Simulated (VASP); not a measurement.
# ZrSe2 in VASP: single point with PBE+D3(BJ)

Aim: the single point of ZrSe2 with PBE+D3(BJ).

Program: VASP 6.6.1. These are calculated values, not measurements. Logs are shortened: lines on timing, memory, paths and dates and some standing lists are left out, and cuts for length are marked.

**1. The cell of the first run**

The cell holds a slab with vacuum, 6 atoms: a = 3.755 Å, b = 3.755 Å, c = 23.875 Å, α = 90.00°, β = 90.00°, γ = 120.00°.

**2. Single point, PBE+D3(BJ) (layers slid over each other)**

File INCAR:

```
PREC = Accurate ; ENCUT = 400
EDIFF = 1E-6 ; ISMEAR = 0
SIGMA = 0.05 ; LREAL = False
LASPH = True ; NELM = 120
ALGO = Normal ; ISIF = 2
LWAVE = False ; LCHARG = True
LDIPOL = True ; IDIPOL = 3
DIPOL = 0.5 0.5 0.391 ; GGA = PE
IVDW = 12 ; LELF = True
LVHAR = True ; LVACPOTAV = True
NBANDS = 33 ; GGA_COMPAT = False
NELMDL = -8
```

File KPOINTS:

```
Automatic mesh
0
Gamma
  9 9 1
```

File POSCAR:

```
ZrSe2
1.0
    3.7546299408      0.0000000000      0.0000000000
   -1.8773149704      3.2516049106      0.0000000000
    0.0000000000      0.0000000000     23.8752160697
Se Zr
4 2
Direct
    0.6666666667      0.3333333333      0.1884799696
    0.3333333333      0.6666666667      0.3219911398
    0.8333333333      1.0000000000      0.4606286286
    0.5000000000      1.3333333333      0.5941397987
    0.0000000000      0.0000000000      0.2552355547
    0.1666666667      0.6666666667      0.5273842136
```

Potentials or basis: VASP PAW PBE potentials, release 64 (Se, Zr_sv).

On the command line:

```bash
cat potpaw_PBE.64/Se/POTCAR potpaw_PBE.64/Zr_sv/POTCAR > POTCAR
mpirun -np 1 vasp_std > vasp.out
```

OUTCAR:

```text
PREC = Accurate
   ENCUT = 400
   EDIFF = 1E-6
   ISMEAR = 0
   LREAL = False
   LASPH = True
   NELM = 120
   ISIF = 2
   GGA = PE
   IVDW = 12
   NELMDL = -8
 IVDW          = 12

 ion  position               nearest neighbor table
   1  0.667  0.333  0.188-   5 2.69   5 2.69   5 2.69
   2  0.333  0.667  0.322-   5 2.69   5 2.69   5 2.69
   3  0.833  0.000  0.461-   6 2.69   6 2.69   6 2.69
   4  0.500  0.333  0.594-   6 2.69   6 2.69   6 2.69
   5  0.000  0.000  0.255-   1 2.69   2 2.69   1 2.69   2 2.69   1 2.69   2 2.69
   6  0.167  0.667  0.527-   3 2.69   3 2.69   3 2.69   4 2.69   4 2.69   4 2.69

  LATTYP: Found a hexagonal cell.
 ALAT       =     3.7546299408
 C/A-ratio  =     6.3588732967

  Lattice vectors:

 A1 = (   3.7546299408,   0.0000000000,   0.0000000000)
 A2 = (  -1.8773149704,   3.2516049106,   0.0000000000)
 A3 = (   0.0000000000,   0.0000000000,  23.8752160697)

Analysis of symmetry for initial positions (statically):
=====================================================================
 Subroutine PRICEL returns:
 Original cell was already a primitive cell.

 Routine SETGRP: Setting up the symmetry group for a
 hexagonal supercell.

 Subroutine GETGRP returns: Found  2 space group operations
 (whereof  1 operations were pure point group operations)
 out of a pool of 24 trial point group operations.

The static configuration has the point symmetry C_1 .
 The point group associated with its full space group is S_2 .

Analysis of symmetry for dynamics (positions and initial velocities):
=====================================================================
 Subroutine PRICEL returns:
 Original cell was already a primitive cell.

 Routine SETGRP: Setting up the symmetry group for a
 hexagonal supercell.

 Subroutine GETGRP returns: Found  2 space group operations
 (whereof  1 operations were pure point group operations)
 out of a pool of 24 trial point group operations.

The dynamic configuration has the point symmetry C_1 .
 The point group associated with its full space group is S_2 .

 Subroutine INISYM returns: Found  2 space group operations
 (whereof  1 operations are pure point group operations),
 and found     1 'primitive' translations

----------------------------------------------------------------------------------------

                                     Primitive cell

  volume of cell :     291.4823

  direct lattice vectors                    reciprocal lattice vectors
     3.754629941  0.000000000  0.000000000     0.266337832  0.153770219  0.000000000
    -1.877314970  3.251604911  0.000000000     0.000000000  0.307540438  0.000000000
     0.000000000  0.000000000 23.875216070     0.000000000  0.000000000  0.041884438

  length of vectors
     3.754629941  3.754629941 23.875216070     0.307540438  0.307540438  0.041884438

  position of ions in fractional coordinates (direct lattice)
     0.666666667  0.333333333  0.188479970
     0.333333333  0.666666667  0.321991140
     0.833333333  0.000000000  0.460628629
     0.500000000  0.333333333  0.594139799
     0.000000000  0.000000000  0.255235555
     0.166666667  0.666666667  0.527384214

  ion indices of the primitive-cell ions
   primitive index   ion index
                 1           1
                 2           2
                 3           3
                 4           4
                 5           5
                 6           6

----------------------------------------------------------------------------------------

 KPOINTS: Automatic mesh

Automatic generation of k-mesh.
 Grid dimensions read from file:
 generate k-points for:    9    9    1

 Generating k-lattice:

  Cartesian coordinates                     Fractional coordinates (reciprocal lattice)
     0.029593092  0.017085580  0.000000000     0.111111111  0.000000000  0.000000000
     0.000000000  0.034171160  0.000000000     0.000000000  0.111111111  0.000000000
     0.000000000  0.000000000  0.041884438     0.000000000  0.000000000  1.000000000

  Length of vectors
     0.034171160  0.034171160  0.041884438

  Shift w.r.t. Gamma in fractional coordinates (k-lattice)
     0.000000000  0.000000000  0.000000000

 Subroutine IBZKPT returns following result:
 ===========================================

 Found     41 irreducible k-points:

 Following reciprocal coordinates:
            Coordinates               Weight
  0.000000  0.000000  0.000000      1.000000
  0.111111  0.000000  0.000000      2.000000
  0.000000  0.111111  0.000000      2.000000
 -0.111111  0.111111  0.000000      2.000000
  0.222222  0.000000  0.000000      2.000000
  0.000000  0.222222  0.000000      2.000000
[... 16 lines left out ...]
  0.333333  0.111111  0.000000      2.000000
 -0.111111  0.444444  0.000000      2.000000
 [... further k-points ...]
   k-points           NKPTS =     41   k-points in BZ     NKDIM =     41   number of bands    NBANDS=     33
   number of dos      NEDOS =    301   number of ions     NIONS =      6
   total plane-waves  NPLWV =  92160
   dimension x,y,z NGX =    24 NGY =   24 NGZ =  160
   dimension x,y,z NGXF=    48 NGYF=   48 NGZF=  320
   ions per type =               4   2
   NGX,Y,Z   is equivalent  to a cutoff of  10.63, 10.63, 11.14 a.u.
   NGXF,Y,Z  is equivalent  to a cutoff of  21.25, 21.25, 22.28 a.u.
 SYSTEM =  unknown system
   PREC   = accura    normal or accurate (medium, high low for compatibility)
   ISTART =      0    job   : 0-new  1-cont  2-samecut
   ICHARG =      2    charge: 1-file 2-atom 10-const
   ISPIN  =      1    spin polarized calculation?
   LNONCOLLINEAR =      F non collinear calculations
   LSORBIT =      F    spin-orbit coupling
   LASPH  =      T    aspherical Exc in radial PAW
   ENCUT  =  400.0 eV  29.40 Ry    5.42 a.u.   6.12  6.12 38.93*2*pi/ulx,y,z
   NELM   =    120;   NELMIN=  2; NELMDL= -8     # of ELM steps
   EDIFF  = 0.1E-05   stopping-criterion for ELM
   LREAL  =      F    real-space projection
   EDIFFG = 0.1E-04   stopping-criterion for IOM
   NSW    =      0    number of steps for IOM
   IBRION =     -1    ionic relax: 0-MD 1-quasi-New 2-CG
   NFREE  =      0    steps in history (QN), initial steepest desc. (CG)
   ISIF   =      2    stress and relaxation
   ISYM   =      2    0-nonsym 1-usesym 2-fastsym
   POTIM  = 0.5000    time-step for ionic-motion
   TEBEG  =    0.0;   TEEND  =   0.0 temperature during run
   PSTRESS=    0.0 pullay stress
   NELECT =      48.0000    total number of electrons
   NUPDOWN=      -1.0000    fix difference up-down
   EMIN   =  10.00;   EMAX   =-10.00  energy-range for DOS
   EFERMI =   0.00;   METHOD = LEGACY
   ISMEAR =     0;   SIGMA  =   0.05  broadening in eV -4-tet -1-fermi 0-gaus
   EFERMI_NEDOS =   21; number of points for ismear=-14 and -15
   IALGO  =     38    algorithm
   IMIX   =      4    mixing-type and parameters
     AMIX     =   0.40;   BMIX     =  1.00
     AMIX_MAG =   1.60;   BMIX_MAG =  1.00
  volume/ion in A,a.u.               =      48.58       327.84
  Fermi-wavevector in a.u.,A,eV,Ry     =   0.897328  1.695704 10.955375  0.805197
  Thomas-Fermi vector in A             =   2.019898
   LORBIT       =      0    0 simple, 1 ext, 2 COOP (PROOUT), +10 PAW based schemes
   GGA     = PE    functional components
   LHFCALC =     F    Hartree Fock is set to
   AEXX    =    0.0000 exact exchange contribution
   IVDW    =    12    specifies the selected vdW correction
   LEPSILON=     F    determine dielectric tensor
   LRPA    =     F    only Hartree local field effects (RPA)
 non-spin polarized calculation
 Gauss-broadening in eV      SIGMA  =   0.05
  energy-cutoff  :      400.00
  volume of cell :      291.48
 maximum number of plane-waves:      5352
   NGX = 13   NGY = 13   NGZ = 77

 dipolmoment           0.000000      0.000000     -0.000002 electrons x Angstroem

 number of electron      48.0000002 magnetization

 dipolmoment           0.000000      0.000000      0.000000 electrons x Angstroem

 Free energy of the ion-electron system (eV)
  ---------------------------------------------------
  ext. energy  EPLUGINS =         0.00000000
  ---------------------------------------------------
  free energy    TOTEN  =       -39.14719339 eV

  energy without entropy =      -39.14719232  energy(sigma->0) =      -39.14719286

 E-fermi :  -0.1859     XC(G=0):  -5.4299

 val. band max:       -0.3134499576   @ k =   0.0000   0.0000   0.0000
 cond. band min:      -0.0521493026   @ k =   0.4444   0.0000   0.0000
 fundamental gap:      0.2613006550
 Fermi energy:        -0.1859119795

 k-point     1 :       0.0000    0.0000    0.0000
  band No.  band energies     occupation
      1     -49.7913      2.00000
      2     -49.7913      2.00000
      3     -27.8401      2.00000
      4     -27.8400      2.00000
      5     -27.7246      2.00000
      6     -27.7246      2.00000
[... 25 lines left out ...]
     32       4.0957      0.00000
     33       4.1503      0.00000

 k-point     2 :       0.1111    0.0000    0.0000
  band No.  band energies     occupation
      1     -49.7897      2.00000
      2     -49.7897      2.00000
      3     -27.8345      2.00000
      4     -27.8344      2.00000
      5     -27.7484      2.00000
      6     -27.7484      2.00000
[... 25 lines left out ...]
     32       3.5357      0.00000
     33       4.0059      0.00000
[... 754 lines left out ...]
     32       3.9318      0.00000
     33       4.4596      0.00000

 k-point    24 :      -0.1111    0.4444    0.0000
  band No.  band energies     occupation
      1     -49.7787      2.00000
      2     -49.7787      2.00000
      3     -27.8959      2.00000
      4     -27.8958      2.00000
      5     -27.7958      2.00000
      6     -27.7958      2.00000
[... 25 lines left out ...]
     32       3.8950      0.00000
     33       4.4725      0.00000

 [... further k-points ...]

------------------------ aborting loop because EDIFF is reached ----------------------------------------

 Edisp (eV)   -1.92155

 E8    (eV) :    -0.8914

  FORCE on cell =-STRESS in cart. coord.  units (eV):
  Direction    XX          YY          ZZ          XY          YZ          ZX
  --------------------------------------------------------------------------------------
  -------------------------------------------------------------------------------------
  Total      -0.19844    -0.18527    -0.41893     0.02674     0.06295     0.04572
  in kB      -1.09077    -1.01838    -2.30271     0.14700     0.34600     0.25131
  external pressure =       -1.47 kB  Pullay stress =        0.00 kB

 VOLUME and BASIS-vectors are now :
 -----------------------------------------------------------------------------
  energy-cutoff  :      400.00
  volume of cell :      291.48
      direct lattice vectors                 reciprocal lattice vectors
     3.754629941  0.000000000  0.000000000     0.266337832  0.153770219  0.000000000
    -1.877314970  3.251604911  0.000000000     0.000000000  0.307540438  0.000000000
     0.000000000  0.000000000 23.875216070     0.000000000  0.000000000  0.041884438

 POSITION                                       TOTAL-FORCE (eV/Angst)
 -----------------------------------------------------------------------------------
      1.87731      1.08387      4.50000        -0.002932     -0.002364     -0.010673
     -0.00000      2.16774      7.68761        -0.010576     -0.010393      0.047272
      3.12886      0.00000     10.99761         0.010576      0.010393     -0.047272
      1.25154      1.08387     14.18522         0.002932      0.002364      0.010673
      0.00000      0.00000      6.09380         0.002770     -0.000904      0.039900
     -0.62577      2.16774     12.59141        -0.002770      0.000904     -0.039900
 -----------------------------------------------------------------------------------
    total drift:                               -0.000000      0.000000      0.000018

  FREE ENERGIE OF THE ION-ELECTRON SYSTEM (eV)
  ---------------------------------------------------
  free  energy   TOTEN  =       -41.0687419819 eV

  energy  without entropy=      -41.0687409054  energy(sigma->0) =      -41.06874144

 vacuum level on the upper side and lower side of the slab         5.178         5.178
```

Run time: 8 min. Hardware: 1 thread of Oxide Virtual Turin-like, shared host; peak memory 0.4 GiB.

Results:

- Free energy: -41.0687 eV
- Largest force: 0.050 eV/Å
- Band gap on the k mesh: 0.26 eV (least direct gap 1.06 eV)
- Dispersion energy per atom: -0.320 eV

Forces on the atoms (eV/Å):
```
Se  -0.003 -0.002 -0.011
Se  -0.011 -0.010  0.047
Se   0.011  0.010 -0.047
Se   0.003  0.002  0.011
Zr   0.003 -0.001  0.040
Zr  -0.003  0.001 -0.040
```

Caveat: the cell differs from its parent crystal (layers slid over each other); semilocal functionals underestimate gaps, and a narrow one can read as zero.
